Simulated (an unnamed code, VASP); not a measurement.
Ge: VASP beside the unnamed code

```xyz
2
Lattice="3.0043 0.0000 0.0000 -1.5022 2.6018 0.0000 0.0000 0.0000 4.7544" Properties=species:S:1:pos:R:3 pbc="T T T"
Ge    0.0000    1.7346    1.1886
Ge    1.5022    0.8673    3.5658
```

Alike in both runs: functional r2SCAN; k mesh 12 × 12 × 6; occupations gaussian, width 0.1 eV; no spin polarisation.

The unnamed code relaxed the structure, and its values are those at the end. VASP's run is a single point on that final structure, the one shown.

|  | VASP | unnamed code |
| --- | --- | --- |
| version | VASP 6.6.1 | unnamed code |
| potentials or method | VASP PAW PBE potentials, release 64 (Ge_d) | scalar-relativistic, plane waves, PAW |
| plane-wave cutoff (eV) | 520 | 500 |
| valence electrons in the cell | 28 | 28 |

|  | VASP | unnamed code | unnamed code less VASP |
| --- | --- | --- | --- |
| gap on the k mesh at the Fermi level (eV) | none | none | - |
| pressure (GPa) | 0.3 | 0.4 | +0.14 |

VASP's potentials were made for PBE, not for r2SCAN. A gap of «none» marks a metal or a gap that the smearing closes.

Cost of the runs:

|  | VASP | unnamed code |
| --- | --- | --- |
| wall time | not given | 15 s |
| run on | 1 core | 1 thread |
| processor | Intel Xeon 6975P-C (Granite Rapids) | virtual AMD Turin (Zen 5) |
| launch command | `mpirun -np 1 vasp_std > vasp.out` | `dft run input.yaml --threads 1 --pin off --max-ram 2560MiB --backend cpu --events-out ev --progress --plain --runs-dir out` |

Each time is that of a single run on a host shared with other jobs, which can slow it. The unnamed code's time covers its whole relaxation, of 10 steps. The unnamed code was a development build.
